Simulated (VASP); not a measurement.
Write the native input for VASP 6.6.1 that does the following.

| Property | Result |
| --- | --- |
| Task | single point |
| Functional | revPBE |
| Potentials or basis | VASP PAW PBE potentials, release 64 (Ba_sv, O, Na_pv, Sn_d) |
| Cutoff | 600 eV |
| k mesh | 4 × 4 × 4 |
| Occupations | fermi-dirac, width 0.1 eV |
| Spin | no spin polarisation |
| Dipole correction | no |
| Further INCAR settings | ALGO = Normal; EDIFF = 1e-06; NBANDS = 50 |

The structure of Ba2NaSnO6 lies in POSCAR:

```
Ba2NaSnO6
1.0
    0.0000000000      4.2557680000      4.2557680000
    4.2557680000      0.0000000000      4.2557680000
    4.2557680000      4.2557680000      0.0000000000
Ba O Na Sn
2 6 1 1
Direct
    0.2500000000      0.2500000000      0.2500000000
    0.7500000000      0.7500000000      0.7500000000
    0.7744000000      0.2256000000      0.2256000000
    0.2256000000      0.7744000000      0.2256000000
    0.2256000000      0.7744000000      0.7744000000
    0.7744000000      0.2256000000      0.7744000000
    0.2256000000      0.2256000000      0.7744000000
    0.7744000000      0.7744000000      0.2256000000
    0.5000000000      0.5000000000      0.5000000000
    0.0000000000      0.0000000000      0.0000000000
```

The input as run:

INCAR

```
SYSTEM = Ba2NaSnO6
PREC = Accurate
ENCUT = 600
EDIFF = 1E-6
ISMEAR = -1
SIGMA = 0.1
LREAL = .FALSE.
LASPH = .TRUE.
NELM = 120
ALGO = Normal
ISIF = 2
LWAVE = .FALSE.
LCHARG = .FALSE.
GGA = RE
NBANDS = 50
GGA_COMPAT = .FALSE.
```

KPOINTS

```
Automatic mesh
0
G
  4 4 4
  0 0 0
```

Potentials or basis: VASP PAW PBE potentials, release 64 (Ba_sv, O, Na_pv, Sn_d).

Launch:

```sh
$ cat potpaw_PBE.64/Ba_sv/POTCAR potpaw_PBE.64/O/POTCAR potpaw_PBE.64/Na_pv/POTCAR potpaw_PBE.64/Sn_d/POTCAR > POTCAR
$ mpirun -np 1 vasp_std > vasp.out
```

It gave:

| Quantity | Value |
| --- | --- |
| Pressure | 14.0 GPa |
| Largest force | 3.270 eV/Å |
| Band gap on the k mesh | zero (an odd number of electrons rules out a gap without spin polarisation) |

Caveat: the cell stands under pressure; the PAW data sets were made with another functional, which shifts forces and pressure a little; spin-orbit coupling is left out, which moves the levels of the heavy elements; an odd number of electrons without spin polarisation forces a metal; a magnetic or distorted state may lie lower.

It took 110 s on 1 thread of Intel Xeon 8481C, with other jobs on the host, peak memory 0.36 GiB.
